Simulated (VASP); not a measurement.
# CdS (F-43m) in VASP: further runs, part 2 of 2

VASP 6.6.1. The steps go on from the part before.

### Step 3. Elastic constants, PBEsol

This run uses another cell than the first one, of 21.85 Å³/atom.

Input file INCAR:

```
SYSTEM = CdS
PREC = Accurate ; ENCUT = 600
EDIFF = 1E-8 ; ISMEAR = 0
SIGMA = 0.01 ; LREAL = .False.
LASPH = .True. ; NELM = 100
ALGO = Normal ; ISIF = 3
LWAVE = .False. ; LCHARG = .True.
GGA = PS ; NBANDS = 16
IBRION = 6 ; NFREE = 2
POTIM = 0.015 ; NSW = 1
```

Input file KPOINTS:

```
regular mesh
0
Gamma
  6 6 6
  0 0 0
```

Input file POSCAR:

```
CdS
1.0
    0.0000000000      2.7957882756      2.7957882756
    2.7957882756      0.0000000000      2.7957882756
    2.7957882756      2.7957882756      0.0000000000
Cd S
1 1
Direct
    0.0000000000      0.0000000000      0.0000000000
    0.7500000000      0.7500000000      0.7500000000
```

Potentials or basis: VASP PAW PBE potentials, release 64 (Cd, S).

On the command line:

```sh
> cat potpaw_PBE.64/Cd/POTCAR potpaw_PBE.64/S/POTCAR > POTCAR
> mpirun -np 1 vasp_std > vasp.out
```

OUTCAR:

```text
SYSTEM = CdS
   PREC = Accurate
   ENCUT = 600
   EDIFF = 1E-8
   ISMEAR = 0
   LREAL = .False.
   LASPH = .True.
   NELM = 100
   ISIF = 3
   GGA = PS
   IBRION = 6
   NFREE = 2
   POTIM = 0.015
   NSW = 1

 ion  position               nearest neighbor table
   1  0.000  0.000  0.000-   2 2.42   2 2.42   2 2.42   2 2.42
   2  0.750  0.750  0.750-   1 2.42   1 2.42   1 2.42   1 2.42

  LATTYP: Found a face centered cubic cell.
 ALAT       =     5.5915765512

  Lattice vectors:

 A1 = (   0.0000000000,   2.7957882756,   2.7957882756)
 A2 = (   2.7957882756,   0.0000000000,   2.7957882756)
 A3 = (   2.7957882756,   2.7957882756,   0.0000000000)

Analysis of symmetry for initial positions (statically):
=====================================================================
 Subroutine PRICEL returns:
 Original cell was already a primitive cell.

 Routine SETGRP: Setting up the symmetry group for a
 face centered cubic supercell.

 Subroutine GETGRP returns: Found 24 space group operations
 (whereof 24 operations were pure point group operations)
 out of a pool of 48 trial point group operations.

The static configuration has the point symmetry T_d .

Analysis of symmetry for dynamics (positions and initial velocities):
=====================================================================
 Subroutine PRICEL returns:
 Original cell was already a primitive cell.

 Routine SETGRP: Setting up the symmetry group for a
 face centered cubic supercell.

 Subroutine GETGRP returns: Found 24 space group operations
 (whereof 24 operations were pure point group operations)
 out of a pool of 48 trial point group operations.

The dynamic configuration has the point symmetry T_d .

 Subroutine INISYM returns: Found 24 space group operations
 (whereof 24 operations are pure point group operations),
 and found     1 'primitive' translations

----------------------------------------------------------------------------------------

                                     Primitive cell

  volume of cell :      43.7062

  direct lattice vectors                    reciprocal lattice vectors
     0.000000000  2.795788276  2.795788276    -0.178840438  0.178840438  0.178840438
     2.795788276  0.000000000  2.795788276     0.178840438 -0.178840438  0.178840438
     2.795788276  2.795788276  0.000000000     0.178840438  0.178840438 -0.178840438

  length of vectors
     3.953841697  3.953841697  3.953841697     0.309760725  0.309760725  0.309760725

  position of ions in fractional coordinates (direct lattice)
[... 686 lines left out ...]
     16      16.7967      0.00000

 [... further k-points ...]

[... ionic steps 4 to 14 ...]

--------------------------------------- Ionic step       15  -------------------------------------------

 number of electron      18.0000001 magnetization

------------------------ aborting loop because EDIFF is reached ----------------------------------------
[... 67 lines left out ...]
--------------------------------------- Ionic step       17  -------------------------------------------

 number of electron      18.0000003 magnetization

 Free energy of the ion-electron system (eV)
  ---------------------------------------------------
  ext. energy  EPLUGINS =         0.00000000
  ---------------------------------------------------
  free energy    TOTEN  =        -6.63210594 eV

  energy without entropy =       -6.63210594  energy(sigma->0) =       -6.63210594

 E-fermi :   2.5057     XC(G=0):  -9.9863

 val. band max:        2.4096175057   @ k =   0.0000   0.0000   0.0000
 cond. band min:       3.6680820485   @ k =   0.0000   0.0000   0.0000
 fundamental gap:      1.2584645428
 Fermi energy:         2.5056613022

 k-point     1 :       0.0000    0.0000    0.0000
  band No.  band energies     occupation
      1     -10.8590      2.00000
      2      -5.9259      2.00000
      3      -5.9105      2.00000
      4      -5.8952      2.00000
      5      -5.2269      2.00000
      6      -5.2267      2.00000
[... 433 lines left out ...]
      3      -5.6493      2.00000
      4      -5.2953      2.00000
      5      -5.1620      2.00000
      6      -4.7203      2.00000
[... 8 lines left out ...]
     15      15.2489      0.00000
     16      15.5726      0.00000

 [... further k-points ...]

------------------------ aborting loop because EDIFF is reached ----------------------------------------

  FORCE on cell =-STRESS in cart. coord.  units (eV):
  Direction    XX          YY          ZZ          XY          YZ          ZX
  --------------------------------------------------------------------------------------
  -------------------------------------------------------------------------------------
  Total        2.8935836      2.8974545      2.8974545      0.0000000     -0.1849431      0.0000000
  in kB      106.0727396    106.2146380    106.2146380      0.0000000     -6.7796298      0.0000000
  external PRESSURE =     106.1673386 kB  Pullay stress =       0.0000000 kB
[... 17 lines left out ...]
  FREE ENERGIE OF THE ION-ELECTRON SYSTEM (eV)
  ---------------------------------------------------
  free  energy   TOTEN  =        -6.6321059362 eV

  energy  without entropy=       -6.6321059362  energy(sigma->0) =       -6.63210594

 INTERNAL STRAIN TENSORS FROM STRAINED CELLS
 ============================================

 INTERNAL STRAIN TENSOR FOR ION    1 for displacements in x,y,z  (eV/Angst):
          X           Y           Z          XY          YZ          ZX
  --------------------------------------------------------------------------------
  x     0.00000    -0.00000    -0.00000     0.00000   -12.31701     0.00000
  y    -0.00000     0.00000    -0.00000     0.00000     0.00000   -12.31684
  z    -0.00000    -0.00000     0.00000   -12.31762    -0.00000    -0.00000

 INTERNAL STRAIN TENSORS FROM DISPLACED ATOMS
 ============================================

 INTERNAL STRAIN TENSOR FOR ION    1 for displacements in x,y,z  (eV/Angst):
          X           Y           Z          XY          YZ          ZX
  --------------------------------------------------------------------------------
  x     0.00000    -0.00000    -0.00000     0.00000   -12.32383     0.00000
  y    -0.00000    -0.00000    -0.00000     0.00000     0.00000   -12.32383
  z    -0.00000    -0.00000     0.00000   -12.32383     0.00000     0.00000

 INTERNAL STRAIN TENSOR FOR ION    2 for displacements in x,y,z  (eV/Angst):
          X           Y           Z          XY          YZ          ZX
  --------------------------------------------------------------------------------
  x    -0.00000     0.00000     0.00000     0.00000    12.32601     0.00000
  y     0.00000    -0.00000     0.00000     0.00000     0.00000    12.32601
  z     0.00000     0.00000    -0.00000    12.32601     0.00000     0.00000

 Eigenvectors and eigenvalues of the dynamical matrix
 ----------------------------------------------------

   1 f  =    8.753175 THz    54.997820 2PiTHz  291.974488 cm-1    36.200207 meV
             X         Y         Z           dx          dy          dz
      0.000000  0.000000  0.000000    -0.014095    0.471306    0.000000
      4.193682  4.193682  4.193682     0.026361   -0.881463    0.000000
[... 21 lines left out ...]
   6 f/i=    0.004028 THz     0.025309 2PiTHz    0.134364 cm-1     0.016659 meV
             X         Y         Z           dx          dy          dz
      0.000000  0.000000  0.000000    -0.256993   -0.843580    0.000000
      4.193682  4.193682  4.193682    -0.137411   -0.451050    0.000000

--------------------------------------------------------------------------------------------------------

 ELASTIC MODULI CONTR FROM IONIC RELAXATION (kBar)
 Direction    XX          YY          ZZ          XY          YZ          ZX
 --------------------------------------------------------------------------------
 XX          -0.0000      0.0000      0.0000     -0.0000      0.0000     -0.0000
 YY           0.0000     -0.0000     -0.0000     -0.0000     -0.0000     -0.0000
 ZZ           0.0000     -0.0000     -0.0000      0.0000     -0.0000     -0.0000
 XY          -0.0000     -0.0000      0.0000   -711.5141      0.0000      0.0000
 YZ           0.0000     -0.0000     -0.0000      0.0000   -711.5141      0.0000
 ZX          -0.0000     -0.0000     -0.0000      0.0000      0.0000   -711.5141
 --------------------------------------------------------------------------------

 TOTAL ELASTIC MODULI (kBar)
 Direction    XX          YY          ZZ          XY          YZ          ZX
 --------------------------------------------------------------------------------
 XX        1009.6652    942.8897    942.8897     -0.0000      0.0000     -0.0000
 YY         942.8897   1009.6652    942.8897     -0.0000     -0.0000     -0.0000
 ZZ         942.8897    942.8897   1009.6652      0.0000     -0.0000     -0.0000
 XY          -0.0000     -0.0000      0.0000    150.8151      0.0000     -0.0000
 YZ           0.0000     -0.0000     -0.0000      0.0000    150.8151     -0.0000
 ZX          -0.0000     -0.0000     -0.0000     -0.0000     -0.0000    150.8151
 --------------------------------------------------------------------------------
```

It took 8.7 min on 1 thread of Intel Xeon 8259CL, shared host; peak memory 0.26 GiB.

What came out:

| Item | Value |
| --- | --- |
| Elastic constants C11, C12, C44 | 112, 105, 15 GPa |
| Voigt bulk modulus | 107 GPa |
| Highest phonon frequency at Γ, LO-TO splitting left out | 292 cm⁻¹ |

Phonon frequencies in cm⁻¹ (negative: imaginary):
```tsv
q point	frequencies
(0.000, 0.000, 0.000)	0 0 0 292 292 292
```

Elastic tensor in Voigt notation (GPa, in the Cartesian axes of the cell as first typed):
```
112 105 105   0   0   0
105 112 105   0   0   0
105 105 112   0   0   0
  0   0   0  15   0   0
  0   0   0   0  15   0
  0   0   0   0   0  15
```

Clamped-ion elastic tensor (GPa):
```
112 105 105   0   0   0
105 112 105   0   0   0
105 105 112   0   0   0
  0   0   0  86   0   0
  0   0   0   0  86   0
  0   0   0   0   0  86
```

Note on the elastic constants: the cell is under a pressure of 10.6 GPa, the mean of the first three numbers on the first "in kB" line of OUTCAR. That line isn't among those quoted here. By the convention of its IBRION = 6 tables, VASP leaves the pressure out of the nine constants of the upper-left block (C11, C12, …, C33). The slopes of stress against strain, which give the moduli and decide stability, include it. So 10.6 GPa was added to those nine, and the others, such as C44, are unchanged. That makes C11 112 GPa in place of 101, and the Voigt bulk modulus 107 GPa in place of 97. The table in the OUTCAR excerpt is as VASP printed it.

Caveat: the cell is under stress, which shifts elastic constants; the PAW data sets were made with another functional, which shifts forces and pressure a little.

### Step 4. Elastic constants, PBEsol

This run uses another cell than the first one, of 22.53 Å³/atom.

Input file INCAR:

```
ALGO     = Normal         # electronic algorithm
EDIFF    = 1E-8           # SCF threshold, eV
ENCUT    = 600            # plane-wave cutoff, eV
GGA      = PS             # functional
IBRION   = 6              # ionic algorithm
ISIF     = 3              # what is computed and relaxed
ISMEAR   = 0              # smearing method
LASPH    = T              # aspherical terms in the spheres
LCHARG   = T              # write CHGCAR
LREAL    = F              # projectors in reciprocal space
LWAVE    = F              # write WAVECAR
NELM     = 100            # most SCF steps
NFREE    = 2            
NSW      = 1              # ionic steps
POTIM    = 0.015          # step
PREC     = Accurate       # precision mode
SIGMA    = 0.01           # smearing width, eV
```

Input file KPOINTS:

```
k-points
0
Gamma
  6 6 6
```

Input file POSCAR:

```
CdS
1.0
    0.0000000000      2.8242896407      2.8242896407
    2.8242896407      0.0000000000      2.8242896407
    2.8242896407      2.8242896407      0.0000000000
Cd S
1 1
Direct
    0.0000000000      0.0000000000      0.0000000000
    0.7500000000      0.7500000000      0.7500000000
```

Potentials or basis: VASP PAW PBE potentials, release 64 (Cd, S).

On the command line:

```sh
> cat potpaw_PBE.64/Cd/POTCAR potpaw_PBE.64/S/POTCAR > POTCAR
> mpirun -np 1 vasp_std > vasp.out
```

OUTCAR:

```text
EDIFF = 1E-8
   ENCUT = 600
   GGA = PS
   IBRION = 6
   ISIF = 3
   ISMEAR = 0
   LASPH = T
   LREAL = F
   NELM = 100
   NFREE = 2
   NSW = 1
   POTIM = 0.015
   PREC = Accurate

 ion  position               nearest neighbor table
   1  0.000  0.000  0.000-   2 2.45   2 2.45   2 2.45   2 2.45
   2  0.750  0.750  0.750-   1 2.45   1 2.45   1 2.45   1 2.45

  LATTYP: Found a face centered cubic cell.
 ALAT       =     5.6485792814

  Lattice vectors:

 A1 = (   0.0000000000,   2.8242896407,   2.8242896407)
 A2 = (   2.8242896407,   0.0000000000,   2.8242896407)
 A3 = (   2.8242896407,   2.8242896407,   0.0000000000)

Analysis of symmetry for initial positions (statically):
=====================================================================
 Subroutine PRICEL returns:
 Original cell was already a primitive cell.

 Routine SETGRP: Setting up the symmetry group for a
 face centered cubic supercell.

 Subroutine GETGRP returns: Found 24 space group operations
 (whereof 24 operations were pure point group operations)
 out of a pool of 48 trial point group operations.

The static configuration has the point symmetry T_d .

Analysis of symmetry for dynamics (positions and initial velocities):
=====================================================================
 Subroutine PRICEL returns:
 Original cell was already a primitive cell.

[... 738 lines left out ...]
  Total        2.1218054      2.1252366      2.1252366      0.0000000     -0.1613770      0.0000000
  in kB       75.4498594     75.5718708     75.5718708      0.0000000     -5.7384476      0.0000000
  external PRESSURE =      75.5312004 kB  Pullay stress =       0.0000000 kB
[... 17 lines left out ...]
  FREE ENERGIE OF THE ION-ELECTRON SYSTEM (eV)
  ---------------------------------------------------
  free  energy   TOTEN  =        -6.7089451447 eV

  energy  without entropy=       -6.7089451447  energy(sigma->0) =       -6.70894514

 INTERNAL STRAIN TENSORS FROM STRAINED CELLS
 ============================================

 INTERNAL STRAIN TENSOR FOR ION    1 for displacements in x,y,z  (eV/Angst):
          X           Y           Z          XY          YZ          ZX
  --------------------------------------------------------------------------------
  x    -0.00000     0.00000     0.00000    -0.00000   -10.78324    -0.00000
  y    -0.00000     0.00000     0.00000    -0.00000     0.00000   -10.78356
  z    -0.00000     0.00000     0.00000   -10.78508     0.00000    -0.00000

 INTERNAL STRAIN TENSORS FROM DISPLACED ATOMS
 ============================================

 INTERNAL STRAIN TENSOR FOR ION    1 for displacements in x,y,z  (eV/Angst):
          X           Y           Z          XY          YZ          ZX
  --------------------------------------------------------------------------------
  x     0.00000     0.00000     0.00000     0.00000   -10.77216     0.00000
  y    -0.00000    -0.00000    -0.00000     0.00000     0.00000   -10.77216
  z     0.00000     0.00000     0.00000   -10.77216     0.00000     0.00000

 INTERNAL STRAIN TENSOR FOR ION    2 for displacements in x,y,z  (eV/Angst):
          X           Y           Z          XY          YZ          ZX
  --------------------------------------------------------------------------------
  x    -0.00000    -0.00000    -0.00000     0.00000    10.76395     0.00000
  y     0.00000     0.00000     0.00000     0.00000     0.00000    10.76395
  z    -0.00000    -0.00000    -0.00000    10.76395     0.00000     0.00000

 Eigenvectors and eigenvalues of the dynamical matrix
 ----------------------------------------------------

   1 f  =    8.319633 THz    52.273795 2PiTHz  277.513081 cm-1    34.407221 meV
             X         Y         Z           dx          dy          dz
      0.000000  0.000000  0.000000     0.000000    0.471253    0.000000
      4.236434  4.236434  4.236434     0.000000   -0.881998    0.000000
[... 21 lines left out ...]
   6 f/i=    0.001342 THz     0.008435 2PiTHz    0.044779 cm-1     0.005552 meV
             X         Y         Z           dx          dy          dz
      0.000000  0.000000  0.000000     0.000000    0.000000    0.881998
      4.236434  4.236434  4.236434     0.000000    0.000000    0.471253

--------------------------------------------------------------------------------------------------------

 ELASTIC MODULI CONTR FROM IONIC RELAXATION (kBar)
 Direction    XX          YY          ZZ          XY          YZ          ZX
 --------------------------------------------------------------------------------
 XX          -0.0000     -0.0000     -0.0000      0.0000      0.0000     -0.0000
 YY          -0.0000     -0.0000     -0.0000      0.0000      0.0000     -0.0000
 ZZ          -0.0000     -0.0000     -0.0000      0.0000      0.0000     -0.0000
 XY           0.0000      0.0000      0.0000   -583.4074     -0.0000     -0.0000
 YZ           0.0000      0.0000      0.0000     -0.0000   -583.4074     -0.0000
 ZX          -0.0000     -0.0000     -0.0000     -0.0000     -0.0000   -583.4074
 --------------------------------------------------------------------------------

 TOTAL ELASTIC MODULI (kBar)
 Direction    XX          YY          ZZ          XY          YZ          ZX
 --------------------------------------------------------------------------------
 XX         939.2796    834.5405    834.5405      0.0000      0.0000      0.0000
 YY         834.5405    939.2796    834.5405      0.0000      0.0000     -0.0000
 ZZ         834.5405    834.5405    939.2796      0.0000      0.0000     -0.0000
 XY           0.0000      0.0000      0.0000    190.0429     -0.0000     -0.0000
 YZ           0.0000      0.0000      0.0000     -0.0000    190.0429     -0.0000
 ZX           0.0000     -0.0000     -0.0000     -0.0000     -0.0000    190.0429
 --------------------------------------------------------------------------------
```

stdout:

```text
POSCAR found type information on POSCAR CdS
 POSCAR found :  2 types and       2 ions
 scaLAPACK will be used
 -----------------------------------------------------------------------------
|                                                                             |
|                                                                             |
|     You enforced a specific xc type in the INCAR file but a different       |
|     I HOPE YOU KNOW WHAT YOU ARE DOING!                                     |
[... 32 lines left out ...]
 Finite differences progress:
 bond charge predicted
 Finite differences progress:
 bond charge predicted
 Finite differences progress:
 bond charge predicted
 Finite differences progress:
 bond charge predicted
 Finite differences progress:
 bond charge predicted
 Finite differences progress:
 bond charge predicted
 Finite differences progress:
```

It took 7.4 min on 1 thread of Intel Xeon 8259CL, shared host; peak memory 0.25 GiB.

Results:

```
Elastic constants C11, C12, C44                         : 101, 91, 19 GPa
Voigt bulk modulus                                      : 94 GPa
Highest phonon frequency at Γ, LO-TO splitting left out : 278 cm⁻¹
```

Phonon frequencies in cm⁻¹ (negative: imaginary):
```tsv
q point	frequencies
(0.000, 0.000, 0.000)	0 0 0 278 278 278
```

Elastic tensor in Voigt notation (GPa, in the Cartesian axes of the cell as first typed):
```
101  91  91   0   0   0
 91 101  91   0   0   0
 91  91 101   0   0   0
  0   0   0  19   0   0
  0   0   0   0  19   0
  0   0   0   0   0  19
```

Clamped-ion elastic tensor (GPa):
```
101  91  91   0   0   0
 91 101  91   0   0   0
 91  91 101   0   0   0
  0   0   0  77   0   0
  0   0   0   0  77   0
  0   0   0   0   0  77
```

Note on the elastic constants: here the cell is under a pressure of 7.5 GPa, so 7.5 GPa was added to the nine constants of the upper-left block (C11, C12, …, C33). The stress quoted in this step is from later in the run. That makes C11 101 GPa in place of 94, and the Voigt bulk modulus 94 GPa in place of 87. The table in the OUTCAR excerpt is as VASP printed it.

Caveat: the cell is under stress, which shifts elastic constants; the PAW data sets were made with another functional, which shifts forces and pressure a little.

### Step 5. Elastic constants, PBEsol

This run uses another cell than the first one, of 23.33 Å³/atom.

Input file INCAR:

```
PREC = Accurate ; ENCUT = 600
EDIFF = 1E-8 ; ISMEAR = 0
SIGMA = 0.01 ; LREAL = False
LASPH = True ; NELM = 80
ALGO = Normal ; ISIF = 3
LWAVE = False ; LCHARG = False
GGA = PS ; IBRION = 6
NFREE = 2 ; POTIM = 0.015
NSW = 1
```

Input file KPOINTS:

```
regular mesh
0
Gamma
  6 6 6
```

Input file POSCAR:

```
CdS
1.0
    0.0000000000      2.8574086287      2.8574086287
    2.8574086287      0.0000000000      2.8574086287
    2.8574086287      2.8574086287      0.0000000000
Cd S
1 1
Direct
    0.0000000000      0.0000000000      0.0000000000
    0.7500000000      0.7500000000      0.7500000000
```

On the command line:

```sh
> cat potpaw_PBE.64/Cd/POTCAR potpaw_PBE.64/S/POTCAR > POTCAR
> mpirun -np 1 vasp_std > vasp.out
```

It took 6.5 min on 1 thread of Intel Xeon 8259CL, shared host; peak memory 0.26 GiB.

It converged, with:

```
Elastic constants C11, C12, C44                         : 91, 77, 22 GPa
Voigt bulk modulus                                      : 81 GPa
Highest phonon frequency at Γ, LO-TO splitting left out : 261 cm⁻¹
```

Phonon frequencies in cm⁻¹ (negative: imaginary):
```tsv
q point	frequencies
(0.000, 0.000, 0.000)	0 0 0 261 261 261
```

Elastic tensor in Voigt notation (GPa, in the Cartesian axes of the cell as first typed):
```
91 77 77  0  0  0
77 91 77  0  0  0
77 77 91  0  0  0
 0  0  0 22  0  0
 0  0  0  0 22  0
 0  0  0  0  0 22
```

Clamped-ion elastic tensor (GPa):
```
91 77 77  0  0  0
77 91 77  0  0  0
77 77 91  0  0  0
 0  0  0 68  0  0
 0  0  0  0 68  0
 0  0  0  0  0 68
```

Note on the elastic constants: here the cell is under a pressure of 4.5 GPa, so 4.5 GPa was added to the nine constants of the upper-left block (C11, C12, …, C33). That makes C11 91 GPa in place of 86, and the Voigt bulk modulus 81 GPa in place of 77.

Caveat: the cell is under stress, which shifts elastic constants; the PAW data sets were made with another functional, which shifts forces and pressure a little.
